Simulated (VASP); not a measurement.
# SnO (P6_3mc) in VASP: single point with r2SCAN

Aim: the single point of SnO with r2SCAN.

All numbers are computed with VASP 6.6.1; they aren't measurements. Logs are shortened: lines on timing, memory, paths and dates and some standing lists are left out, and cuts for length are marked.

## Step 1: The cell of the first run

It takes space group P6_3mc (No. 186, hexagonal). The conventional cell has a = 3.298 Å, b = 3.298 Å, c = 9.216 Å, α = 90.00°, β = 90.00°, γ = 120.00°. Sn (site symmetry 3m) has 3 O at 2.16 Å within 2.9 Å. O (site symmetry 3m) has 3 Sn at 2.16 Å within 2.9 Å.

## Step 2: Single point, r2SCAN

POSCAR reads:

```
SnO
1.0
    3.2981563320      0.0000000000      0.0000000000
   -1.6490781660      2.8562871691      0.0000000000
    0.0000000000      0.0000000000      9.2163701104
Sn O
2 2
Direct
    0.3333333333      0.6666666667     -0.0066374682
    0.6666666667      0.3333333333      0.4933625318
    0.3333333333      0.6666666667      0.3816374682
    0.6666666667      0.3333333333      0.8816374682
```

INCAR.step1 reads:

```
PREC = Accurate
ENCUT = 660
ISMEAR = 0
SIGMA = 0.01
LREAL = F
LASPH = T
NELM = 120
NBANDS = 28
GGA = PE
ALGO = Normal
EDIFF = 1E-5
LWAVE = T
LCHARG = F
GGA_COMPAT = F
```

INCAR.step2 reads:

```
PREC = Accurate
ENCUT = 660
EDIFF = 1E-6
ISMEAR = 0
SIGMA = 0.01
LREAL = F
LASPH = T
NELM = 120
ALGO = Normal
ISIF = 2
LWAVE = F
LCHARG = F
METAGGA = R2SCAN
LMIXTAU = T
NBANDS = 28
ISTART = 1
GGA_COMPAT = F
```

KPOINTS reads:

```
regular mesh
0
Gamma
  6 6 2
```

Potentials or basis: VASP PAW PBE potentials, release 64 (Sn_d, O).

Started as:

```
$ cat potpaw_PBE.64/Sn_d/POTCAR potpaw_PBE.64/O/POTCAR > POTCAR
$ cp INCAR.step1 INCAR
$ mpirun -np 1 vasp_std > vasp.out
$ cp INCAR.step2 INCAR
$ mpirun -np 1 vasp_std > vasp.out
```

OUTCAR:

```text
PREC = Accurate
   ENCUT = 660
   EDIFF = 1E-6
   ISMEAR = 0
   LREAL = F
   LASPH = T
   NELM = 120
   ISIF = 2
   METAGGA = R2SCAN
   ISTART = 1

 ion  position               nearest neighbor table
   1  0.333  0.667  0.993-   4 2.16   4 2.16   4 2.16
   2  0.667  0.333  0.493-   3 2.16   3 2.16   3 2.16
   3  0.333  0.667  0.382-   2 2.16   2 2.16   2 2.16
   4  0.667  0.333  0.882-   1 2.16   1 2.16   1 2.16

  LATTYP: Found a hexagonal cell.
 ALAT       =     3.2981563320
 C/A-ratio  =     2.7944006235

  Lattice vectors:

 A1 = (   3.2981563320,   0.0000000000,   0.0000000000)
 A2 = (  -1.6490781660,   2.8562871691,   0.0000000000)
 A3 = (   0.0000000000,   0.0000000000,   9.2163701104)

Analysis of symmetry for initial positions (statically):
=====================================================================
 Subroutine PRICEL returns:
 Original cell was already a primitive cell.

 Routine SETGRP: Setting up the symmetry group for a
 hexagonal supercell.

 Subroutine GETGRP returns: Found 12 space group operations
 (whereof  6 operations were pure point group operations)
 out of a pool of 24 trial point group operations.

The static configuration has the point symmetry C_3v.
 The point group associated with its full space group is C_6v.

Analysis of symmetry for dynamics (positions and initial velocities):
=====================================================================
 Subroutine PRICEL returns:
 Original cell was already a primitive cell.

 Routine SETGRP: Setting up the symmetry group for a
 hexagonal supercell.

 Subroutine GETGRP returns: Found 12 space group operations
 (whereof  6 operations were pure point group operations)
 out of a pool of 24 trial point group operations.

The dynamic configuration has the point symmetry C_3v.
 The point group associated with its full space group is C_6v.

 Subroutine INISYM returns: Found 12 space group operations
 (whereof  6 operations are pure point group operations),
 and found     1 'primitive' translations

----------------------------------------------------------------------------------------

                                     Primitive cell

  volume of cell :      86.8226

  direct lattice vectors                    reciprocal lattice vectors
     3.298156332  0.000000000  0.000000000     0.303199697  0.175052427  0.000000000
    -1.649078166  2.856287169  0.000000000     0.000000000  0.350104853  0.000000000
     0.000000000  0.000000000  9.216370110     0.000000000  0.000000000  0.108502587

  length of vectors
     3.298156332  3.298156332  9.216370110     0.350104853  0.350104853  0.108502587

  position of ions in fractional coordinates (direct lattice)
     0.333333333  0.666666667  0.993362532
     0.666666667  0.333333333  0.493362532
     0.333333333  0.666666667  0.381637468
     0.666666667  0.333333333  0.881637468

  ion indices of the primitive-cell ions
   primitive index   ion index
                 1           1
                 2           2
                 3           3
                 4           4

----------------------------------------------------------------------------------------

 KPOINTS: regular mesh

Automatic generation of k-mesh.
 Grid dimensions read from file:
 generate k-points for:    6    6    2

 Generating k-lattice:

  Cartesian coordinates                     Fractional coordinates (reciprocal lattice)
     0.050533283  0.029175404  0.000000000     0.166666667  0.000000000  0.000000000
     0.000000000  0.058350809  0.000000000     0.000000000  0.166666667  0.000000000
     0.000000000  0.000000000  0.054251294     0.000000000  0.000000000  0.500000000

  Length of vectors
     0.058350809  0.058350809  0.054251294

  Shift w.r.t. Gamma in fractional coordinates (k-lattice)
     0.000000000  0.000000000  0.000000000

 Subroutine IBZKPT returns following result:
 ===========================================

 Found     14 irreducible k-points:

 Following reciprocal coordinates:
            Coordinates               Weight
  0.000000  0.000000  0.000000      1.000000
  0.166667 -0.000000  0.000000      6.000000
  0.333333 -0.000000  0.000000      6.000000
  0.500000 -0.000000  0.000000      3.000000
  0.166667  0.166667  0.000000      6.000000
  0.333333  0.166667  0.000000     12.000000
  0.333333  0.333333  0.000000      2.000000
  0.000000  0.000000  0.500000      1.000000
  0.166667 -0.000000  0.500000      6.000000
  0.333333 -0.000000  0.500000      6.000000
  0.500000 -0.000000  0.500000      3.000000
  0.166667  0.166667  0.500000      6.000000
  0.333333  0.166667  0.500000     12.000000
  0.333333  0.333333  0.500000      2.000000
   k-points           NKPTS =     14   k-points in BZ     NKDIM =     14   number of bands    NBANDS=     28
   number of dos      NEDOS =    301   number of ions     NIONS =      4
   total plane-waves  NPLWV =  62720
   dimension x,y,z NGX =    28 NGY =   28 NGZ =   80
   dimension x,y,z NGXF=    56 NGYF=   56 NGZF=  160
   ions per type =               2   2
   NGX,Y,Z   is equivalent  to a cutoff of  14.11, 14.11, 14.43 a.u.
   NGXF,Y,Z  is equivalent  to a cutoff of  28.23, 28.23, 28.86 a.u.
 SYSTEM =  unknown system
   PREC   = accura    normal or accurate (medium, high low for compatibility)
   ISTART =      1    job   : 0-new  1-cont  2-samecut
   ICHARG =      0    charge: 1-file 2-atom 10-const
   ISPIN  =      1    spin polarized calculation?
   LNONCOLLINEAR =      F non collinear calculations
   LSORBIT =      F    spin-orbit coupling
   LASPH  =      T    aspherical Exc in radial PAW
   ENCUT  =  660.0 eV  48.51 Ry    6.96 a.u.   6.91  6.91 19.31*2*pi/ulx,y,z
   NELM   =    120;   NELMIN=  2; NELMDL=  0     # of ELM steps
   EDIFF  = 0.1E-05   stopping-criterion for ELM
   LREAL  =      F    real-space projection
   EDIFFG = 0.1E-04   stopping-criterion for IOM
   NSW    =      0    number of steps for IOM
   IBRION =     -1    ionic relax: 0-MD 1-quasi-New 2-CG
   NFREE  =      0    steps in history (QN), initial steepest desc. (CG)
   ISIF   =      2    stress and relaxation
   ISYM   =      2    0-nonsym 1-usesym 2-fastsym
   POTIM  = 0.5000    time-step for ionic-motion
   TEBEG  =    0.0;   TEEND  =   0.0 temperature during run
   PSTRESS=    0.0 pullay stress
   NELECT =      40.0000    total number of electrons
   NUPDOWN=      -1.0000    fix difference up-down
   EMIN   =  10.00;   EMAX   =-10.00  energy-range for DOS
   EFERMI =   0.00;   METHOD = LEGACY
   ISMEAR =     0;   SIGMA  =   0.01  broadening in eV -4-tet -1-fermi 0-gaus
   EFERMI_NEDOS =   21; number of points for ismear=-14 and -15
   IALGO  =     38    algorithm
   IMIX   =      4    mixing-type and parameters
     AMIX     =   0.40;   BMIX     =  1.00
     AMIX_MAG =   1.60;   BMIX_MAG =  1.00
  volume/ion in A,a.u.               =      21.71       146.48
  Fermi-wavevector in a.u.,A,eV,Ry     =   1.264398  2.389366 21.751668  1.598702
  Thomas-Fermi vector in A             =   2.397705
   LORBIT       =      0    0 simple, 1 ext, 2 COOP (PROOUT), +10 PAW based schemes
   METAGGA = R2SCAN    functional components
   LHFCALC =     F    Hartree Fock is set to
   AEXX    =    0.0000 exact exchange contribution
   IVDW    =     0    specifies the selected vdW correction
   LEPSILON=     F    determine dielectric tensor
   LRPA    =     F    only Hartree local field effects (RPA)
 non-spin polarized calculation
 Gauss-broadening in eV      SIGMA  =   0.01
  energy-cutoff  :      660.00
  volume of cell :       86.82
 maximum number of plane-waves:      3372
 NGX is ok and might be reduce to    28

 number of electron      39.9999994 magnetization

 Free energy of the ion-electron system (eV)
  ---------------------------------------------------
  ext. energy  EPLUGINS =         0.00000000
  ---------------------------------------------------
  free energy    TOTEN  =       -65.36156376 eV

  energy without entropy =      -65.36156376  energy(sigma->0) =      -65.36156376

 E-fermi :   3.8398     XC(G=0):  -9.5881

 val. band max:        3.7225599537   @ k =   0.3333   0.3333   0.0000
 cond. band min:       5.3231698586   @ k =   0.5000  -0.0000   0.0000
 fundamental gap:      1.6006099049
 Fermi energy:         3.8397578781

 k-point     1 :       0.0000    0.0000    0.0000
  band No.  band energies     occupation
      1     -17.8607      2.00000
      2     -17.8607      2.00000
      3     -17.8606      2.00000
      4     -17.8606      2.00000
      5     -17.8589      2.00000
      6     -17.8528      2.00000
[... 20 lines left out ...]
     27      12.9639      0.00000
     28      14.8213      0.00000

 k-point     2 :       0.1667   -0.0000    0.0000
  band No.  band energies     occupation
      1     -18.0449      2.00000
      2     -18.0413      2.00000
      3     -17.8124      2.00000
      4     -17.8123      2.00000
      5     -17.7633      2.00000
      6     -17.7616      2.00000
[... 20 lines left out ...]
     27      12.6114      0.00000
     28      14.9822      0.00000

 k-point     3 :       0.3333   -0.0000    0.0000
  band No.  band energies     occupation
      1     -18.2737      2.00000
      2     -18.2717      2.00000
      3     -17.7694      2.00000
      4     -17.7680      2.00000
      5     -17.7247      2.00000
      6     -17.7243      2.00000
[... 20 lines left out ...]
     27      12.1753      0.00000
     28      13.3900      0.00000

 k-point     4 :       0.5000   -0.0000    0.0000
  band No.  band energies     occupation
      1     -18.3701      2.00000
      2     -18.3694      2.00000
      3     -17.7900      2.00000
      4     -17.7888      2.00000
      5     -17.7035      2.00000
      6     -17.7026      2.00000
[... 20 lines left out ...]
     27      11.9501      0.00000
     28      12.6880      0.00000

 k-point     5 :       0.1667    0.1667    0.0000
  band No.  band energies     occupation
      1     -18.2055      2.00000
      2     -18.2028      2.00000
      3     -17.7813      2.00000
      4     -17.7810      2.00000
      5     -17.7378      2.00000
      6     -17.7371      2.00000
[... 20 lines left out ...]
     27      12.9392      0.00000
     28      14.3929      0.00000

 k-point     6 :       0.3333    0.1667    0.0000
  band No.  band energies     occupation
      1     -18.3361      2.00000
      2     -18.3350      2.00000
      3     -17.7653      2.00000
      4     -17.7646      2.00000
      5     -17.7331      2.00000
      6     -17.7320      2.00000
[... 20 lines left out ...]
     27      12.6810      0.00000
     28      13.3176      0.00000

 k-point     7 :       0.3333    0.3333    0.0000
  band No.  band energies     occupation
      1     -18.3466      2.00000
      2     -18.3466      2.00000
      3     -17.7590      2.00000
      4     -17.7581      2.00000
      5     -17.7131      2.00000
      6     -17.7123      2.00000
[... 20 lines left out ...]
     27      12.8781      0.00000
     28      14.1476      0.00000

 k-point     8 :       0.0000    0.0000    0.5000
  band No.  band energies     occupation
      1     -17.8606      2.00000
      2     -17.8606      2.00000
      3     -17.8606      2.00000
      4     -17.8606      2.00000
      5     -17.8559      2.00000
      6     -17.8559      2.00000
[... 20 lines left out ...]
     27      12.9784      0.00000
     28      12.9784      0.00000

 k-point     9 :       0.1667   -0.0000    0.5000
  band No.  band energies     occupation
      1     -18.0431      2.00000
      2     -18.0431      2.00000
      3     -17.8124      2.00000
      4     -17.8124      2.00000
      5     -17.7625      2.00000
      6     -17.7625      2.00000
[... 20 lines left out ...]
     27      13.1803      0.00000
     28      13.1803      0.00000

 k-point    10 :       0.3333   -0.0000    0.5000
  band No.  band energies     occupation
      1     -18.2727      2.00000
      2     -18.2727      2.00000
      3     -17.7687      2.00000
      4     -17.7687      2.00000
      5     -17.7245      2.00000
      6     -17.7245      2.00000
[... 20 lines left out ...]
     27      12.9130      0.00000
     28      12.9130      0.00000

 k-point    11 :       0.5000   -0.0000    0.5000
  band No.  band energies     occupation
      1     -18.3697      2.00000
      2     -18.3697      2.00000
      3     -17.7894      2.00000
      4     -17.7894      2.00000
      5     -17.7030      2.00000
      6     -17.7030      2.00000
[... 20 lines left out ...]
     27      12.1984      0.00000
     28      12.1984      0.00000

 k-point    12 :       0.1667    0.1667    0.5000
  band No.  band energies     occupation
      1     -18.2041      2.00000
      2     -18.2041      2.00000
      3     -17.7812      2.00000
      4     -17.7812      2.00000
      5     -17.7375      2.00000
      6     -17.7375      2.00000
[... 20 lines left out ...]
     27      13.5098      0.00000
     28      13.5098      0.00000

 k-point    13 :       0.3333    0.1667    0.5000
  band No.  band energies     occupation
      1     -18.3356      2.00000
      2     -18.3356      2.00000
      3     -17.7650      2.00000
      4     -17.7650      2.00000
      5     -17.7325      2.00000
      6     -17.7325      2.00000
[... 20 lines left out ...]
     27      12.7601      0.00000
     28      12.7601      0.00000

 k-point    14 :       0.3333    0.3333    0.5000
  band No.  band energies     occupation
      1     -18.3466      2.00000
      2     -18.3466      2.00000
      3     -17.7585      2.00000
      4     -17.7585      2.00000
      5     -17.7127      2.00000
      6     -17.7127      2.00000
[... 20 lines left out ...]
     27      13.2612      0.00000
     28      13.2612      0.00000

------------------------ aborting loop because EDIFF is reached ----------------------------------------

  FORCE on cell =-STRESS in cart. coord.  units (eV):
  Direction    XX          YY          ZZ          XY          YZ          ZX
  --------------------------------------------------------------------------------------
  -------------------------------------------------------------------------------------
  Total        0.2722085      0.2722085      0.1312325      0.0000000      0.0000000      0.0000000
  in kB        5.0231856      5.0231856      2.4216916      0.0000000      0.0000000      0.0000000
  external PRESSURE =       4.1560209 kB  Pullay stress =       0.0000000 kB

 VOLUME and BASIS-vectors are now :
 -----------------------------------------------------------------------------
  energy-cutoff  :      660.00
  volume of cell :       86.82
      direct lattice vectors                 reciprocal lattice vectors
     3.298156332  0.000000000  0.000000000     0.303199697  0.175052427  0.000000000
    -1.649078166  2.856287169  0.000000000     0.000000000  0.350104853  0.000000000
     0.000000000  0.000000000  9.216370110     0.000000000  0.000000000  0.108502587

 POSITION                                       TOTAL-FORCE (eV/Angst)
 -----------------------------------------------------------------------------------
     -0.00000      1.90419      9.15520         0.000000     -0.000000      0.106254
      1.64908      0.95210      4.54701         0.000000      0.000000      0.106254
     -0.00000      1.90419      3.51731        -0.000000      0.000000     -0.106254
      1.64908      0.95210      8.12550        -0.000000      0.000000     -0.106254
 -----------------------------------------------------------------------------------
    total drift:                               -0.000000      0.000000     -0.002284

  FREE ENERGIE OF THE ION-ELECTRON SYSTEM (eV)
  ---------------------------------------------------
  free  energy   TOTEN  =       -65.3615637580 eV

  energy  without entropy=      -65.3615637580  energy(sigma->0) =      -65.36156376
```

It used 170 s of CPU time on 1 thread of Intel(R) Xeon(R) Processor (Emerald Rapids), with other jobs on the host.

Results:

| Item | Value |
| --- | --- |
| Free energy | -65.3616 eV |
| Pressure | 0.4 GPa |
| Largest force | 0.106 eV/Å |
| Band gap on the k mesh | 1.60 eV (least direct gap 1.87 eV) |

Forces on the atoms (eV/Å):
```
Sn   0.000  0.000  0.106
Sn   0.000  0.000  0.106
O    0.000  0.000 -0.106
O    0.000  0.000 -0.106
```

Levels at points of the mesh, in eV from the valence-band top:
```csv
k point,band 17,band 18,band 19,band 20,band 21,band 22,band 23,band 24
"(0.00, 0.00, 0.00)",-2.87,-2.87,-2.31,-1.11,1.65,3.06,7.96,9.15
"(0.50, 0.00, 0.00)",-3.71,-3.68,-0.80,-0.27,1.60,1.79,5.88,6.68
"(0.00, 0.00, 0.50)",-2.88,-2.88,-1.76,-1.76,2.36,2.36,9.20,9.20
"(0.50, 0.00, 0.50)",-3.70,-3.70,-0.59,-0.59,1.77,1.77,6.22,6.22
```

Caveat: the structure was generated, so it needn't be the stable form of SnO; the PAW data sets were made with another functional, which shifts forces and pressure a little; spin-orbit coupling is left out, which moves the levels of the heavy elements. A k mesh can miss the band edges.
